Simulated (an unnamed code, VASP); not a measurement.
# One calculation of MoS2, two programs

```
S Mo
1.0
     3.11688    0.00000    0.00000
    -1.55844    2.69930    0.00000
     0.00000    0.00000   25.08105
S Mo
2 1
Direct
  0.66667 0.33333 0.57783
  0.66667 0.33333 0.70337
  0.33333 0.66667 0.64100
```

Alike in both runs: task single point; functional PBEsol; dispersion D3(BJ); k mesh 12 × 12 × 1; occupations gaussian, width 0.04 eV; no spin polarisation.

|  | VASP | unnamed code |
| --- | --- | --- |
| version | VASP 6.6.1 | unnamed code |
| potentials or method | VASP PAW PBE potentials, release 64 (S, Mo_sv), cutoff 400 eV | scalar-relativistic, plane waves, PAW |
| valence electrons in the cell | 26 | 26 |

|  | VASP | unnamed code | unnamed code less VASP |
| --- | --- | --- | --- |
| gap on the k mesh at the Fermi level (eV) | 1.88 | 1.88 | -0.002 |
| least direct gap on the mesh (eV) | 1.92 | 1.91 | -0.005 |
| rms of the force components (eV/Å) | 0.159 | 0.159 | +0.0008 |

VASP's potentials were made for PBE, not for PBEsol, and the unnamed code warns of the same on its side. The unnamed code's warnings: xc potential rough in thin density.

How long it took:

- unnamed code: 3.7 s of wall time on 2 threads of an Intel Xeon 6975P-C (Granite Rapids), started by `dft run input.yaml --threads 2 --pin off --max-ram 5120MiB --backend cpu --events-out ev --progress --plain --runs-dir out`.

Each run was timed once on a host shared with other jobs, which can slow it. A run may also have computed things that aren't shown. The unnamed code was a development build.
